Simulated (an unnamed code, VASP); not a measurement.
## One calculation of YRe3, two programs

INCAR

```
PREC = Accurate
ENCUT = 520
EDIFF = 1E-6
ISMEAR = 0
SIGMA = 0.05
LREAL = False
LASPH = True
NELM = 60
ALGO = Normal
ISIF = 2
LWAVE = False
LCHARG = True
GGA = PE
LELF = True
LVHAR = True
NBANDS = 24
```

File KPOINTS:

```
regular mesh
0
Gamma
  8 8 8
```

File POSCAR:

```
YRe3
1.0
    4.1143635288      0.0000000000      0.0000000000
    0.0000000000      4.1143635288      0.0000000000
    0.0000000000      0.0000000000      4.1143635288
Y Re
1 3
Direct
    0.0000000000      0.0000000000      0.0000000000
    0.0000000000      0.5000000000      0.5000000000
    0.5000000000      0.5000000000      0.0486101917
    0.5000000000      0.0000000000      0.5000000000
```

Input for the unnamed code:

```yaml
crystal:
  lattice:
    - [4.1143635288, 0.0, 0.0]
    - [0.0, 4.1143635288, 0.0]
    - [0.0, 0.0, 4.1143635288]
  atoms:
    - { symbol: "Y", position: [0.0, 0.0, 0.0] }
    - { symbol: Re, position: [0.0, 0.5, 0.5] }
    - { symbol: Re, position: [0.5, 0.5, 0.0486101917] }
    - { symbol: Re, position: [0.5, 0.0, 0.5] }
basis:
  ecutwfc: 420
  ecutrho_ratio: 4
kpoints:
  mp_grid: { grid: [8, 8, 8] }
hamiltonian:
  xc: pbe
scf:
  occupations: { method: gaussian, width: 0.05 }
output:
  forces: true
  stress: true
  eigenvalues: true
  write_density: true
  write_potential: true
  elf: true
  volumetric_format: npy
```

Alike in both runs: task single point; functional PBE; k mesh 8 × 8 × 8; occupations gaussian, width 0.05 eV; no spin polarisation.

```csv
,VASP,unnamed code
version,VASP 6.6.1,unnamed code
potentials or method,"VASP PAW PBE potentials, release 64 (Y_sv, Re)","scalar-relativistic, plane waves, PAW"
plane-wave cutoff (eV),520,420
valence electrons in the cell,32,56
```

|  | VASP | unnamed code | unnamed code less VASP |
| --- | --- | --- | --- |
| gap on the k mesh at the Fermi level (eV) | none | none | - |
| pressure (GPa) | 1.1 | 1.6 | +0.45 |
| traceless stress, the component that is largest in VASP (GPa) | -2.54 | -2.52 | +0.020 |
| rms of the force components (eV/Å) | 0.308 | 0.292 | -0.0160 |

Atom by atom the forces differ by 0.018 eV/Å (rms over components). A gap of «none» marks a metal or a gap that the smearing closes. With one functional, cell and mesh, what is left measures potentials, basis and numerics. VASP's potentials hold 32 valence electrons a cell and the unnamed code's 56, so a difference there can come from the potentials and not from the codes.

Spin-orbit coupling is off throughout.

Cost of the runs:

|  | unnamed code | VASP |
| --- | --- | --- |
| wall time | 9.8 s | not given |
| run on | 2 threads | 1 core |
| processor | Arm Neoverse V2 | Intel Xeon 6975P-C (Granite Rapids) |
| launch command | `dft run input.yaml --threads 2 --pin off --max-ram 2662MiB --backend cpu --events-out ev --progress --plain --runs-dir out` | `mpirun -np 1 vasp_std > vasp.out` |

Each time is that of a single run on a shared host, so it is rough. A time includes anything else that the run computed. The unnamed code was a development build. These times show the scale of the cost.
